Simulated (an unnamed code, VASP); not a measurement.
**One calculation of Mg3SnO4, two programs**

```
Mg Sn O
1.0
     3.10449    0.00000    0.00000
     0.00000    3.10449    0.00000
     0.00000    0.00000   19.26609
Mg Sn O
6 2 8
Direct
  0.50000 0.00000 0.16261
  0.50000 0.00000 0.73037
  0.50000 0.00000 0.94596
  0.00000 0.50000 0.83739
  0.00000 0.50000 0.26963
  0.00000 0.50000 0.05404
  0.50000 0.00000 0.40950
  0.00000 0.50000 0.59050
  0.50000 0.00000 0.05417
  0.50000 0.00000 0.27222
  0.50000 0.00000 0.62632
  0.50000 0.00000 0.83790
  0.00000 0.50000 0.94583
  0.00000 0.50000 0.37368
  0.00000 0.50000 0.16210
  0.00000 0.50000 0.72778
```

Alike in both runs: functional PBE; k mesh 10 × 10 × 2; occupations gaussian, width 0.02 eV; no spin polarisation.

The unnamed code relaxed the structure, and its values are those at the end. VASP's run is a single point on that final structure, the one shown.

|  | VASP | unnamed code |
| --- | --- | --- |
| version | VASP 6.6.1 | unnamed code |
| potentials or method | VASP PAW PBE potentials, release 64 (Mg, Sn_d, O) | scalar-relativistic, plane waves, PAW |
| plane-wave cutoff (eV) | 520 | 420 |
| valence electrons in the cell | 88 | 136 |

|  | VASP | unnamed code | unnamed code less VASP |
| --- | --- | --- | --- |
| gap on the k mesh at the Fermi level (eV) | 1.11 | 1.15 | +0.038 |
| least direct gap on the mesh (eV) | 1.65 | 1.67 | +0.019 |
| pressure (GPa) | -0.4 | 0.0 | +0.41 |
| rms of the force components (eV/Å) | 0.014 | 0.000 | -0.0135 |

With one functional, cell and mesh, what is left measures potentials, basis and numerics. VASP's potentials hold 88 valence electrons a cell and the unnamed code's 136, so a difference there can come from the potentials and not from the codes.

Time and hardware:

- unnamed code: 152 s of wall time on 1 thread of an Intel Xeon Gold 6455B (Sapphire Rapids), started by `dft run input.yaml --threads 1 --pin off --max-ram 2560MiB --backend cpu --events-out ev --progress --plain --runs-dir out`.

Each time is that of a single run on a host shared with other jobs, which can slow it. The unnamed code's time covers its whole relaxation, of 6 steps. The unnamed code was a development build.
